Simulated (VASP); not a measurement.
# Te3O (Amm2) in VASP: single point with PBE

Aim: the single point of Te3O with PBE.

Everything below comes from runs of VASP 6.6.1. Logs are shortened: lines on timing, memory, paths and dates and some standing lists are left out, and cuts for length are marked.

### Step 1. The cell of the first run

The structure is orthorhombic, space group Amm2 (No. 38). The conventional cell has a = 7.878 Å, b = 4.343 Å, c = 6.708 Å, α = 90.00°, β = 90.00°, γ = 90.00°. Within 2.7 Å of Te (site symmetry m) lie 1 O at 2.06 Å. Te (site symmetry mm2) has 6 Te at 2.91 to 3.38 Å within 3.8 Å. Within 2.7 Å of O (site symmetry mm2) lie 2 Te at 2.06 Å.

### Step 2. Single point, PBE

INCAR reads:

```
  PREC = Accurate
  ENCUT = 600
  EDIFF = 1E-6
  ISMEAR = 0
  SIGMA = 0.2
  LREAL = F
  LASPH = T
  NELM = 120
  ALGO = Normal
  ISIF = 2
  LWAVE = F
  LCHARG = F
  GGA = PE
  NBANDS = 20
  GGA_COMPAT = F
```

KPOINTS reads:

```
regular mesh
0
Gamma
  3 5 5
```

POSCAR reads:

```
Te3O
1.0
    7.8779999296      0.0000000000      0.0000000000
    0.0000000000      2.1713262143      3.3538294781
    0.0000000000     -2.1713262143      3.3538294781
Te O
3 1
Direct
    0.2243939660     -0.0120764121     -0.0120764121
    0.7756060340     -0.0120764121     -0.0120764121
    0.5000000000      0.6992609808      0.6992609808
    0.0000000000      0.8298918434      0.8298918434
```

Potentials or basis: VASP PAW PBE potentials, release 64 (Te, O).

Run with:

```sh
$ cat potpaw_PBE.64/Te/POTCAR potpaw_PBE.64/O/POTCAR > POTCAR
$ mpirun -np 1 vasp_std > vasp.out
```

OUTCAR:

```text
PREC = Accurate
   ENCUT = 600
   EDIFF = 1E-6
   ISMEAR = 0
   LREAL = F
   LASPH = T
   NELM = 120
   ISIF = 2
   GGA = PE

 ion  position               nearest neighbor table
   1  0.224  0.988  0.988-   4 2.06   3 2.91   3 3.38   3 3.38   2 3.54
   2  0.776  0.988  0.988-   4 2.06   3 2.91   3 3.38   3 3.38   1 3.54
   3  0.500  0.699  0.699-   1 2.91   2 2.91   1 3.38   2 3.38   1 3.38   2 3.38
   4  0.000  0.830  0.830-   1 2.06   2 2.06

  LATTYP: Found a base centered orthorhombic cell.
 ALAT       =     4.3426524286
 B/A-ratio  =     1.5445995429
 C/A-ratio  =     1.8140986549

  Lattice vectors:

 A1 = (   0.0000000000,   2.1713262143,  -3.3538294781)
 A2 = (   0.0000000000,   2.1713262143,   3.3538294781)
 A3 = (   7.8779999296,   0.0000000000,   0.0000000000)

Analysis of symmetry for initial positions (statically):
=====================================================================
 Subroutine PRICEL returns:
 Original cell was already a primitive cell.

 Routine SETGRP: Setting up the symmetry group for a
 base centered orthorhombic supercell.

 Subroutine GETGRP returns: Found  4 space group operations
 (whereof  4 operations were pure point group operations)
 out of a pool of  8 trial point group operations.

The static configuration has the point symmetry C_2v.

Analysis of symmetry for dynamics (positions and initial velocities):
=====================================================================
 Subroutine PRICEL returns:
 Original cell was already a primitive cell.

 Routine SETGRP: Setting up the symmetry group for a
 base centered orthorhombic supercell.

 Subroutine GETGRP returns: Found  4 space group operations
 (whereof  4 operations were pure point group operations)
 out of a pool of  8 trial point group operations.

The dynamic configuration has the point symmetry C_2v.

 Subroutine INISYM returns: Found  4 space group operations
 (whereof  4 operations are pure point group operations),
 and found     1 'primitive' translations

----------------------------------------------------------------------------------------

                                     Primitive cell

  volume of cell :     114.7393

  direct lattice vectors                    reciprocal lattice vectors
     7.877999930  0.000000000  0.000000000     0.126935772  0.000000000  0.000000000
     0.000000000  2.171326214  3.353829478     0.000000000  0.230274013  0.149083310
     0.000000000 -2.171326214  3.353829478     0.000000000 -0.230274013  0.149083310

  length of vectors
     7.877999930  3.995351010  3.995351010     0.126935772  0.274320896  0.274320896

  position of ions in fractional coordinates (direct lattice)
     0.224393966  0.987923588  0.987923588
     0.775606034  0.987923588  0.987923588
     0.500000000  0.699260981  0.699260981
     0.000000000  0.829891843  0.829891843

  ion indices of the primitive-cell ions
   primitive index   ion index
                 1           1
                 2           2
                 3           3
                 4           4

----------------------------------------------------------------------------------------

 KPOINTS: regular mesh

Automatic generation of k-mesh.
 Grid dimensions read from file:
 generate k-points for:    3    5    5

 Generating k-lattice:

  Cartesian coordinates                     Fractional coordinates (reciprocal lattice)
     0.042311924  0.000000000  0.000000000     0.333333333  0.000000000  0.000000000
     0.000000000  0.046054803  0.029816662     0.000000000  0.200000000 -0.000000000
     0.000000000 -0.046054803  0.029816662     0.000000000 -0.000000000  0.200000000

  Length of vectors
     0.042311924  0.054864179  0.054864179

  Shift w.r.t. Gamma in fractional coordinates (k-lattice)
     0.000000000  0.000000000  0.000000000

 Subroutine IBZKPT returns following result:
 ===========================================

 Found     18 irreducible k-points:

 Following reciprocal coordinates:
            Coordinates               Weight
  0.000000  0.000000  0.000000      1.000000
  0.333333  0.000000  0.000000      2.000000
  0.000000  0.200000 -0.000000      4.000000
  0.333333  0.200000 -0.000000      8.000000
  0.000000  0.400000 -0.000000      4.000000
  0.333333  0.400000 -0.000000      8.000000
[... 10 lines left out ...]
  0.000000 -0.400000  0.400000      2.000000
  0.333333 -0.400000  0.400000      4.000000
   k-points           NKPTS =     18   k-points in BZ     NKDIM =     18   number of bands    NBANDS=     20
   number of dos      NEDOS =    301   number of ions     NIONS =      4
   total plane-waves  NPLWV =  65536
   dimension x,y,z NGX =    64 NGY =   32 NGZ =   32
   dimension x,y,z NGXF=   128 NGYF=   64 NGZF=   64
   ions per type =               3   1
   NGX,Y,Z   is equivalent  to a cutoff of  13.51, 13.32, 13.32 a.u.
   NGXF,Y,Z  is equivalent  to a cutoff of  27.01, 26.63, 26.63 a.u.
 SYSTEM =  unknown system
   PREC   = accura    normal or accurate (medium, high low for compatibility)
   ISTART =      0    job   : 0-new  1-cont  2-samecut
   ICHARG =      2    charge: 1-file 2-atom 10-const
   ISPIN  =      1    spin polarized calculation?
   LNONCOLLINEAR =      F non collinear calculations
   LSORBIT =      F    spin-orbit coupling
   LASPH  =      T    aspherical Exc in radial PAW
   ENCUT  =  600.0 eV  44.10 Ry    6.64 a.u.  15.73  7.98  7.98*2*pi/ulx,y,z
   NELM   =    120;   NELMIN=  2; NELMDL= -5     # of ELM steps
   EDIFF  = 0.1E-05   stopping-criterion for ELM
   LREAL  =      F    real-space projection
   EDIFFG = 0.1E-04   stopping-criterion for IOM
   NSW    =      0    number of steps for IOM
   IBRION =     -1    ionic relax: 0-MD 1-quasi-New 2-CG
   NFREE  =      0    steps in history (QN), initial steepest desc. (CG)
   ISIF   =      2    stress and relaxation
   ISYM   =      2    0-nonsym 1-usesym 2-fastsym
   POTIM  = 0.5000    time-step for ionic-motion
   TEBEG  =    0.0;   TEEND  =   0.0 temperature during run
   PSTRESS=    0.0 pullay stress
   NELECT =      24.0000    total number of electrons
   NUPDOWN=      -1.0000    fix difference up-down
   EMIN   =  10.00;   EMAX   =-10.00  energy-range for DOS
   EFERMI =   0.00;   METHOD = LEGACY
   ISMEAR =     0;   SIGMA  =   0.20  broadening in eV -4-tet -1-fermi 0-gaus
   EFERMI_NEDOS =   21; number of points for ismear=-14 and -15
   IALGO  =     38    algorithm
   IMIX   =      4    mixing-type and parameters
     AMIX     =   0.40;   BMIX     =  1.00
     AMIX_MAG =   1.60;   BMIX_MAG =  1.00
  volume/ion in A,a.u.               =      28.68       193.57
  Fermi-wavevector in a.u.,A,eV,Ry     =   0.971795  1.836426 12.849140  0.944385
  Thomas-Fermi vector in A             =   2.102041
   LORBIT       =      0    0 simple, 1 ext, 2 COOP (PROOUT), +10 PAW based schemes
   GGA     = PE    functional components
   LHFCALC =     F    Hartree Fock is set to
   AEXX    =    0.0000 exact exchange contribution
   IVDW    =     0    specifies the selected vdW correction
   LEPSILON=     F    determine dielectric tensor
   LRPA    =     F    only Hartree local field effects (RPA)
 non-spin polarized calculation
 Gauss-broadening in eV      SIGMA  =   0.20
  energy-cutoff  :      600.00
  volume of cell :      114.74
 maximum number of plane-waves:      3857
 NGX is ok and might be reduce to    64

 number of electron      23.9999996 magnetization

 Free energy of the ion-electron system (eV)
  ---------------------------------------------------
  ext. energy  EPLUGINS =         0.00000000
  ---------------------------------------------------
  free energy    TOTEN  =       -14.49147695 eV

  energy without entropy =      -14.47720372  energy(sigma->0) =      -14.48434034

 E-fermi :   5.4021     XC(G=0):  -8.9667

 val. band max:        5.3587368569   @ k =   0.0000   0.0000   0.0000
 cond. band min:       5.5106623670   @ k =   0.0000   0.0000   0.0000
 fundamental gap:      0.1519255101
 Fermi energy:         5.4021372932

 k-point     1 :       0.0000    0.0000    0.0000
  band No.  band energies     occupation
      1     -13.8848      2.00000
      2      -7.9048      2.00000
      3      -6.8600      2.00000
      4      -3.8692      2.00000
      5      -0.5067      2.00000
      6       1.3088      2.00000
[... 12 lines left out ...]
     19      11.4648      0.00000
     20      11.5769      0.00000

 k-point     2 :       0.3333    0.0000    0.0000
  band No.  band energies     occupation
      1     -13.8824      2.00000
      2      -8.1774      2.00000
      3      -6.1465      2.00000
      4      -4.5787      2.00000
      5       0.0574      2.00000
      6       0.9115      2.00000
[... 12 lines left out ...]
     19      11.5792      0.00000
     20      11.9295      0.00000

 k-point     3 :       0.0000    0.2000   -0.0000
  band No.  band energies     occupation
      1     -13.8590      2.00000
      2      -7.6259      2.00000
      3      -6.6756      2.00000
      4      -4.0268      2.00000
      5      -0.4116      2.00000
      6       0.9689      2.00000
[... 12 lines left out ...]
     19      11.7553      0.00000
     20      12.2421      0.00000

 k-point     4 :       0.3333    0.2000   -0.0000
  band No.  band energies     occupation
      1     -13.8570      2.00000
      2      -7.9027      2.00000
      3      -5.9754      2.00000
      4      -4.6098      2.00000
      5      -0.1773      2.00000
      6       0.5218      2.00000
[... 291 lines left out ...]
 k-point    17 :       0.0000   -0.4000    0.4000
  band No.  band energies     occupation
      1     -13.7724      2.00000
      2      -6.1765      2.00000
      3      -6.0137      2.00000
      4      -5.2643      2.00000
      5      -0.5271      2.00000
      6      -0.3886      2.00000
[... 12 lines left out ...]
     19      12.5210      0.00000
     20      13.0763      0.00000

 k-point    18 :       0.3333   -0.4000    0.4000
  band No.  band energies     occupation
      1     -13.7715      2.00000
      2      -6.5166      2.00000
      3      -5.6782      2.00000
      4      -5.1479      2.00000
      5      -0.9655      2.00000
      6       0.0479      2.00000
[... 12 lines left out ...]
     19      12.0129      0.00000
     20      13.4425      0.00000

------------------------ aborting loop because EDIFF is reached ----------------------------------------

  FORCE on cell =-STRESS in cart. coord.  units (eV):
  Direction    XX          YY          ZZ          XY          YZ          ZX
  --------------------------------------------------------------------------------------
  -------------------------------------------------------------------------------------
  Total       -0.0657686      0.0349121      0.4229298      0.0000000      0.0000000      0.0000000
  in kB       -0.9183690      0.4875005      5.9056389      0.0000000      0.0000000      0.0000000
  external PRESSURE =       1.8249235 kB  Pullay stress =       0.0000000 kB

 VOLUME and BASIS-vectors are now :
 -----------------------------------------------------------------------------
  energy-cutoff  :      600.00
  volume of cell :      114.74
      direct lattice vectors                 reciprocal lattice vectors
     7.877999930  0.000000000  0.000000000     0.126935772  0.000000000  0.000000000
     0.000000000  2.171326214  3.353829478     0.000000000  0.230274013  0.149083310
     0.000000000 -2.171326214  3.353829478     0.000000000 -0.230274013  0.149083310

 POSITION                                       TOTAL-FORCE (eV/Angst)
 -----------------------------------------------------------------------------------
      1.76778      0.00000      6.62665        -0.049527      0.000000     -0.009630
      6.11022      0.00000      6.62665         0.049527      0.000000     -0.009630
      3.93900      0.00000      4.69040         0.000000      0.000000     -0.048465
      0.00000      0.00000      5.56663         0.000000      0.000000      0.067724
 -----------------------------------------------------------------------------------
    total drift:                                0.000000     -0.000000      0.000604

  FREE ENERGIE OF THE ION-ELECTRON SYSTEM (eV)
  ---------------------------------------------------
  free  energy   TOTEN  =       -14.4914769483 eV

  energy  without entropy=      -14.4772037247  energy(sigma->0) =      -14.48434034
```

It took 38 s on 1 thread of Intel Xeon (Emerald Rapids), shared host; peak memory 0.25 GiB.

Results:

| Quantity | Value |
| --- | --- |
| Free energy | -14.4915 eV |
| Pressure | 0.2 GPa |
| Largest force | 0.068 eV/Å |
| Band gap on the k mesh | 0.15 eV |

Forces on the atoms (eV/Å):
```
Te  -0.050  0.000 -0.010
Te   0.050  0.000 -0.010
Te   0.000  0.000 -0.048
O    0.000  0.000  0.068
```

Caveat: spin-orbit coupling is left out, which moves the levels of the heavy elements.
